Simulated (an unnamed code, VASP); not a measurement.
# Two plane-wave programs on SrCl2

The input INCAR:

```
PREC = Accurate ; ENCUT = 500
EDIFF = 1E-6 ; ISMEAR = -1
SIGMA = 0.2585199978643553 ; LREAL = False
LASPH = True ; NELM = 120
ALGO = Normal ; ISIF = 2
LWAVE = False ; LCHARG = False
GGA = PE ; NBANDS = 19
GGA_COMPAT = False
```

The input KPOINTS:

```
Automatic mesh
0
Gamma
  4 4 4
```

The input POSCAR:

```
SrCl2
1.0
    0.0000000000      3.6088825364      3.6088825364
    3.6088825364      0.0000000000      3.6088825364
    3.6088825364      3.6088825364      0.0000000000
Sr Cl
1 2
Direct
    0.0000000000      0.0000000000      0.0000000000
    0.2500000000      0.2500000000      0.2500000000
    0.7500000000      0.7500000000      0.7500000000
```

Input for the unnamed code:

```yaml
crystal:
  lattice:
    - [0.0, 3.6088825364, 3.6088825364]
    - [3.6088825364, 0.0, 3.6088825364]
    - [3.6088825364, 3.6088825364, 0.0]
  atoms:
    - { symbol: Sr, position: [0.0, 0.0, 0.0] }
    - { symbol: Cl, position: [0.25, 0.25, 0.25] }
    - { symbol: Cl, position: [0.75, 0.75, 0.75] }
basis:
  ecutwfc: 420
kpoints:
  mp_grid: { grid: [4, 4, 4] }
hamiltonian:
  xc: pbe
scf:
  occupations: { method: fermi_dirac, width: "3000 K" }
  mixing: { algorithm: msr1 }
  initial_density: { chi_scale: 0, normalization: atom }
  max_iter: 53
output:
  forces: true
  stress: true
  eigenvalues: true
```

Alike in both runs: task single point; functional PBE; k mesh 4 × 4 × 4; no spin polarisation.

|  | VASP | unnamed code |
| --- | --- | --- |
| version | VASP 6.6.1 | unnamed code |
| potentials or method | VASP PAW PBE potentials, release 64 (Sr_sv, Cl) | scalar-relativistic, plane waves, PAW |
| plane-wave cutoff (eV) | 500 | 420 |
| occupations | fermi-dirac, width 0.25852 eV | fermi-dirac |
| valence electrons in the cell | 24 | 24 |

```tsv
	VASP	unnamed code	unnamed code less VASP
gap on the k mesh at the Fermi level (eV)	4.95	4.96	+0.003
least direct gap on the mesh (eV)	5.25	5.25	+0.001
pressure (GPa)	-2.1	-2.1	-0.03
```

Cost of the runs:

|  | unnamed code | VASP |
| --- | --- | --- |
| wall time | 2.9 s | not given |
| run on | 1 thread | 1 core |
| processor | not recorded | Intel Xeon 8259CL |
| launch command | `dft run input.yaml --threads 1 --pin off --max-ram 1331MiB --backend cpu --events-out ev --progress --plain --runs-dir out` | `mpirun -np 1 vasp_std > vasp.out` |

Each run was timed once on a host shared with other jobs, which can slow it. A run may also have computed things that aren't shown. The unnamed code was a development build. These times show the scale of the cost.
